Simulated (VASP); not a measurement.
# Zr (P6_3/mmc) in VASP: single point with PBE+D3(BJ)

Aim: the single point of Zr with PBE+D3(BJ).

Program: VASP 6.6.1. These are calculated values, not measurements. Logs are shortened: lines on timing, memory, paths and dates and some standing lists are left out, and cuts for length are marked.

## Step 1: The cell of the first run

The structure is hexagonal, space group P6_3/mmc (No. 194). The conventional cell has a = 3.190 Å, b = 3.190 Å, c = 5.110 Å, α = 90.00°, β = 90.00°, γ = 120.00°. Zr (site symmetry -6m2) has 12 Zr at 3.15 to 3.19 Å within 4.1 Å.

## Step 2: Single point, PBE+D3(BJ)

Input file INCAR:

```
ALGO = Normal ; EDIFF = 1E-6
ENCUT = 500 ; GGA = PE
GGA_COMPAT = F ; ISIF = 2
ISMEAR = 0 ; IVDW = 12
LASPH = T ; LCHARG = T
LELF = T ; LREAL = F
LVHAR = T ; LWAVE = F
NBANDS = 19 ; NELM = 120
PREC = Accurate ; SIGMA = 0.1
```

Input file KPOINTS:

```
k-points
0
Gamma
  6 6 4
```

Input file POSCAR:

```
Zr
1.0
    3.1900000000      0.0000000000      0.0000000000
   -1.5950000000      2.7626210000      0.0000000000
    0.0000000000      0.0000000000      5.1100000000
Zr
2
Direct
    0.3333333000      0.6666667000      0.2500000000
    0.6666667000      0.3333333000      0.7500000000
```

Potentials or basis: VASP PAW PBE potentials, release 64 (Zr_sv).

Run with:

```sh
$ cat potpaw_PBE.64/Zr_sv/POTCAR > POTCAR
$ mpirun -np 1 vasp_std > vasp.out
```

OUTCAR:

```text
EDIFF = 1E-6
   ENCUT = 500
   GGA = PE
   ISIF = 2
   ISMEAR = 0
   IVDW = 12
   LASPH = T
   LREAL = F
   NELM = 120
   PREC = Accurate
 IVDW          = 12

 ion  position               nearest neighbor table
   1  0.333  0.667  0.250-   2 3.15   2 3.15   2 3.15   2 3.15   2 3.15   2 3.15
   2  0.667  0.333  0.750-   1 3.15   1 3.15   1 3.15   1 3.15   1 3.15   1 3.15

  LATTYP: Found a hexagonal cell.
 ALAT       =     3.1900000000
 C/A-ratio  =     1.6018808777

  Lattice vectors:

 A1 = (   3.1900000000,   0.0000000000,   0.0000000000)
 A2 = (  -1.5950000000,   2.7626210000,   0.0000000000)
 A3 = (   0.0000000000,   0.0000000000,   5.1100000000)

Analysis of symmetry for initial positions (statically):
=====================================================================
 Subroutine PRICEL returns:
 Original cell was already a primitive cell.

 Routine SETGRP: Setting up the symmetry group for a
 hexagonal supercell.

 Subroutine GETGRP returns: Found 24 space group operations
 (whereof 12 operations were pure point group operations)
 out of a pool of 24 trial point group operations.

The static configuration has the point symmetry D_3d.
 The point group associated with its full space group is D_6h.

Analysis of symmetry for dynamics (positions and initial velocities):
=====================================================================
 Subroutine PRICEL returns:
 Original cell was already a primitive cell.

 Routine SETGRP: Setting up the symmetry group for a
 hexagonal supercell.

 Subroutine GETGRP returns: Found 24 space group operations
 (whereof 12 operations were pure point group operations)
 out of a pool of 24 trial point group operations.

The dynamic configuration has the point symmetry D_3d.
 The point group associated with its full space group is D_6h.

 Subroutine INISYM returns: Found 24 space group operations
 (whereof 12 operations are pure point group operations),
 and found     1 'primitive' translations

----------------------------------------------------------------------------------------

                                     Primitive cell

  volume of cell :      45.0332

  direct lattice vectors                    reciprocal lattice vectors
     3.190000000  0.000000000  0.000000000     0.313479624  0.180987548  0.000000000
    -1.595000000  2.762621000  0.000000000     0.000000000  0.361975095  0.000000000
     0.000000000  0.000000000  5.110000000     0.000000000  0.000000000  0.195694716

  length of vectors
     3.190000000  3.189999967  5.110000000     0.361975092  0.361975095  0.195694716

  position of ions in fractional coordinates (direct lattice)
     0.333333300  0.666666700  0.250000000
     0.666666700  0.333333300  0.750000000

  ion indices of the primitive-cell ions
   primitive index   ion index
                 1           1
                 2           2

----------------------------------------------------------------------------------------

 KPOINTS: k-points

Automatic generation of k-mesh.
 Grid dimensions read from file:
 generate k-points for:    6    6    4

 Generating k-lattice:

  Cartesian coordinates                     Fractional coordinates (reciprocal lattice)
     0.052246604  0.030164591  0.000000000     0.166666667  0.000000000  0.000000000
     0.000000000  0.060329183  0.000000000     0.000000000  0.166666667  0.000000000
     0.000000000  0.000000000  0.048923679     0.000000000  0.000000000  0.250000000

  Length of vectors
     0.060329182  0.060329183  0.048923679

  Shift w.r.t. Gamma in fractional coordinates (k-lattice)
     0.000000000  0.000000000  0.000000000

 Subroutine IBZKPT returns following result:
 ===========================================

 Found     21 irreducible k-points:

 Following reciprocal coordinates:
            Coordinates               Weight
  0.000000  0.000000  0.000000      1.000000
  0.166667  0.000000  0.000000      6.000000
  0.333333  0.000000  0.000000      6.000000
  0.500000  0.000000  0.000000      3.000000
  0.166667  0.166667  0.000000      6.000000
  0.333333  0.166667  0.000000     12.000000
[... 13 lines left out ...]
  0.333333  0.166667  0.500000     12.000000
  0.333333  0.333333  0.500000      2.000000
   k-points           NKPTS =     21   k-points in BZ     NKDIM =     21   number of bands    NBANDS=     19
   number of dos      NEDOS =    301   number of ions     NIONS =      2
   total plane-waves  NPLWV =  23040
   dimension x,y,z NGX =    24 NGY =   24 NGZ =   40
   dimension x,y,z NGXF=    48 NGYF=   48 NGZF=   80
   ions per type =               2
   NGX,Y,Z   is equivalent  to a cutoff of  12.51, 12.51, 13.01 a.u.
   NGXF,Y,Z  is equivalent  to a cutoff of  25.02, 25.02, 26.03 a.u.
 SYSTEM =  unknown system
   PREC   = accura    normal or accurate (medium, high low for compatibility)
   ISTART =      0    job   : 0-new  1-cont  2-samecut
   ICHARG =      2    charge: 1-file 2-atom 10-const
   ISPIN  =      1    spin polarized calculation?
   LNONCOLLINEAR =      F non collinear calculations
   LSORBIT =      F    spin-orbit coupling
   LASPH  =      T    aspherical Exc in radial PAW
   ENCUT  =  500.0 eV  36.75 Ry    6.06 a.u.   5.82  5.82  9.32*2*pi/ulx,y,z
   NELM   =    120;   NELMIN=  2; NELMDL= -5     # of ELM steps
   EDIFF  = 0.1E-05   stopping-criterion for ELM
   LREAL  =      F    real-space projection
   EDIFFG = 0.1E-04   stopping-criterion for IOM
   NSW    =      0    number of steps for IOM
   IBRION =     -1    ionic relax: 0-MD 1-quasi-New 2-CG
   NFREE  =      0    steps in history (QN), initial steepest desc. (CG)
   ISIF   =      2    stress and relaxation
   ISYM   =      2    0-nonsym 1-usesym 2-fastsym
   POTIM  = 0.5000    time-step for ionic-motion
   TEBEG  =    0.0;   TEEND  =   0.0 temperature during run
   PSTRESS=    0.0 pullay stress
   NELECT =      24.0000    total number of electrons
   NUPDOWN=      -1.0000    fix difference up-down
   EMIN   =  10.00;   EMAX   =-10.00  energy-range for DOS
   EFERMI =   0.00;   METHOD = LEGACY
   ISMEAR =     0;   SIGMA  =   0.10  broadening in eV -4-tet -1-fermi 0-gaus
   EFERMI_NEDOS =   21; number of points for ismear=-14 and -15
   IALGO  =     38    algorithm
   IMIX   =      4    mixing-type and parameters
     AMIX     =   0.40;   BMIX     =  1.00
     AMIX_MAG =   1.60;   BMIX_MAG =  1.00
  volume/ion in A,a.u.               =      22.52       151.95
  Fermi-wavevector in a.u.,A,eV,Ry     =   1.327295  2.508225 23.969564  1.761713
  Thomas-Fermi vector in A             =   2.456618
   LORBIT       =      0    0 simple, 1 ext, 2 COOP (PROOUT), +10 PAW based schemes
   GGA     = PE    functional components
   LHFCALC =     F    Hartree Fock is set to
   AEXX    =    0.0000 exact exchange contribution
   IVDW    =    12    specifies the selected vdW correction
   LEPSILON=     F    determine dielectric tensor
   LRPA    =     F    only Hartree local field effects (RPA)
 non-spin polarized calculation
 Gauss-broadening in eV      SIGMA  =   0.10
  energy-cutoff  :      500.00
  volume of cell :       45.03
 maximum number of plane-waves:      1170
 NGX is ok and might be reduce to    24

 number of electron      24.0000000 magnetization

 Free energy of the ion-electron system (eV)
  ---------------------------------------------------
  ext. energy  EPLUGINS =         0.00000000
  ---------------------------------------------------
  free energy    TOTEN  =       -17.01943021 eV

  energy without entropy =      -17.00620706  energy(sigma->0) =      -17.01281864

 E-fermi :   9.4182     XC(G=0): -11.2340

 val. band max:        9.3821964811   @ k =   0.0000   0.0000   0.5000
 cond. band min:       9.4694770274   @ k =   0.1667   0.1667   0.5000
 fundamental gap:      0.0872805463
 Fermi energy:         9.4181723796

 k-point     1 :       0.0000    0.0000    0.0000
  band No.  band energies     occupation
      1     -39.3968      2.00000
      2     -39.2230      2.00000
      3     -17.9824      2.00000
      4     -17.0076      2.00000
      5     -17.0076      2.00000
      6     -16.8752      2.00000
[... 11 lines left out ...]
     18      11.6119      0.00000
     19      13.9722      0.00000

 k-point     2 :       0.1667    0.0000    0.0000
  band No.  band energies     occupation
      1     -39.3622      2.00000
      2     -39.2087      2.00000
      3     -17.8915      2.00000
      4     -17.2066      2.00000
      5     -17.0704      2.00000
      6     -17.0578      2.00000
[... 11 lines left out ...]
     18      11.6605      0.00000
     19      14.3692      0.00000

 k-point     3 :       0.3333    0.0000    0.0000
  band No.  band energies     occupation
      1     -39.2863      2.00000
      2     -39.1859      2.00000
      3     -17.6691      2.00000
      4     -17.6009      2.00000
      5     -17.4311      2.00000
      6     -17.1863      2.00000
[... 11 lines left out ...]
     18      13.4372      0.00000
     19      14.7642      0.00000

 k-point     4 :       0.5000    0.0000    0.0000
  band No.  band energies     occupation
      1     -39.2396      2.00000
      2     -39.1828      2.00000
      3     -17.7945      2.00000
      4     -17.6059      2.00000
      5     -17.5027      2.00000
      6     -17.2411      2.00000
[... 11 lines left out ...]
     18      14.9137      0.00000
     19      15.7919      0.00000

 k-point     5 :       0.1667    0.1667    0.0000
  band No.  band energies     occupation
      1     -39.3066      2.00000
      2     -39.1904      2.00000
      3     -17.7330      2.00000
      4     -17.4147      2.00000
      5     -17.3998      2.00000
      6     -17.1341      2.00000
[... 11 lines left out ...]
     18      13.2937      0.00000
     19      14.4586      0.00000

 k-point     6 :       0.3333    0.1667    0.0000
  band No.  band energies     occupation
      1     -39.2401      2.00000
      2     -39.1824      2.00000
      3     -17.6929      2.00000
      4     -17.5385      2.00000
      5     -17.5067      2.00000
      6     -17.3126      2.00000
[... 11 lines left out ...]
     18      14.4770      0.00000
     19      15.5294      0.00000

 k-point     7 :       0.3333    0.3333    0.0000
  band No.  band energies     occupation
      1     -39.1988      2.00000
      2     -39.1988      2.00000
      3     -17.6417      2.00000
      4     -17.4751      2.00000
      5     -17.4751      2.00000
      6     -17.3114      2.00000
[... 11 lines left out ...]
     18      14.2124      0.00000
     19      16.0412      0.00000

 k-point     8 :       0.0000    0.0000    0.2500
  band No.  band energies     occupation
      1     -39.3718      2.00000
      2     -39.2489      2.00000
      3     -17.8300      2.00000
      4     -17.0483      2.00000
      5     -16.9856      2.00000
      6     -16.9856      2.00000
[... 190 lines left out ...]
 k-point    17 :       0.3333    0.0000    0.5000
  band No.  band energies     occupation
      1     -39.2363      2.00000
      2     -39.2363      2.00000
      3     -17.7169      2.00000
      4     -17.7169      2.00000
      5     -17.1465      2.00000
      6     -17.1465      2.00000
[... 11 lines left out ...]
     18      13.7871      0.00000
     19      14.0986      0.00000

 k-point    18 :       0.5000    0.0000    0.5000
  band No.  band energies     occupation
      1     -39.2112      2.00000
      2     -39.2112      2.00000
      3     -17.8695      2.00000
      4     -17.8695      2.00000
      5     -17.1444      2.00000
      6     -17.1444      2.00000
[... 11 lines left out ...]
     18      14.7533      0.00000
     19      14.7947      0.00000

 k-point    19 :       0.1667    0.1667    0.5000
  band No.  band energies     occupation
      1     -39.2488      2.00000
      2     -39.2488      2.00000
      3     -17.6212      2.00000
      4     -17.6212      2.00000
      5     -17.1665      2.00000
      6     -17.1665      2.00000
[... 11 lines left out ...]
     18      13.5969      0.00000
     19      14.1881      0.00000

 k-point    20 :       0.3333    0.1667    0.5000
  band No.  band energies     occupation
      1     -39.2112      2.00000
      2     -39.2112      2.00000
      3     -17.7844      2.00000
      4     -17.7844      2.00000
      5     -17.2867      2.00000
      6     -17.2867      2.00000
[... 11 lines left out ...]
     18      14.2978      0.00000
     19      15.6953      0.00000

 k-point    21 :       0.3333    0.3333    0.5000
  band No.  band energies     occupation
      1     -39.1986      2.00000
      2     -39.1986      2.00000
      3     -17.7232      2.00000
      4     -17.7232      2.00000
      5     -17.4697      2.00000
      6     -17.4697      2.00000
[... 11 lines left out ...]
     18      13.9434      0.00000
     19      17.7432      0.00000

------------------------ aborting loop because EDIFF is reached ----------------------------------------

 Edisp (eV)   -1.09405

 E8    (eV) :    -0.5619

  FORCE on cell =-STRESS in cart. coord.  units (eV):
  Direction    XX          YY          ZZ          XY          YZ          ZX
  --------------------------------------------------------------------------------------
  -------------------------------------------------------------------------------------
  Total      -0.17156    -0.17156    -0.04500     0.00000    -0.00000     0.00000
  in kB      -6.10354    -6.10354    -1.60113     0.00000    -0.00000     0.00000
  external pressure =       -4.60 kB  Pullay stress =        0.00 kB

 VOLUME and BASIS-vectors are now :
 -----------------------------------------------------------------------------
  energy-cutoff  :      500.00
  volume of cell :       45.03
      direct lattice vectors                 reciprocal lattice vectors
     3.190000000  0.000000000  0.000000000     0.313479624  0.180987548  0.000000000
    -1.595000000  2.762621000  0.000000000     0.000000000  0.361975095  0.000000000
     0.000000000  0.000000000  5.110000000     0.000000000  0.000000000  0.195694716

 POSITION                                       TOTAL-FORCE (eV/Angst)
 -----------------------------------------------------------------------------------
     -0.00000      1.84175      1.27750         0.000000      0.000000      0.000000
      1.59500      0.92087      3.83250        -0.000000     -0.000000      0.000000
 -----------------------------------------------------------------------------------
    total drift:                               -0.000097      0.000056     -0.000002

  FREE ENERGIE OF THE ION-ELECTRON SYSTEM (eV)
  ---------------------------------------------------
  free  energy   TOTEN  =       -18.1134819466 eV

  energy  without entropy=      -18.1002587929  energy(sigma->0) =      -18.10687037
```

Wall time 11 s (1 thread of Intel Xeon (Emerald Rapids), shared host); peak memory 0.17 GiB.

What came out:

```
Free energy                : -18.1135 eV
Pressure                   : -0.5 GPa
Band gap on the k mesh     : zero (bands 12 and 13 overlap by 0.88 eV)
Dispersion energy per atom : -0.547 eV
```

Levels at points of the mesh, in eV from the Fermi level:
```tsv
k point	band 8	band 9	band 10	band 11	band 12	band 13	band 14	band 15	band 16	band 17
(0.00, 0.00, 0.00)	-26.27	-5.76	-3.17	0.84	0.84	0.93	1.21	1.55	1.55	2.19
(0.50, 0.00, 0.00)	-26.40	-2.73	-2.60	-2.30	-0.17	0.52	0.74	1.45	5.08	5.45
(0.00, 0.00, 0.50)	-26.35	-4.02	-4.02	-0.04	-0.04	0.75	0.75	0.75	0.75	4.05
(0.50, 0.00, 0.50)	-26.53	-3.01	-3.01	-1.18	-1.18	1.71	1.71	2.25	2.25	5.32
```

Caveat: the k points lie up to 0.38 Å⁻¹ apart, too coarse for converged energies and pressures of a metal.

The gap in the log of VASP goes by the Fermi energy; the results here count the filled bands.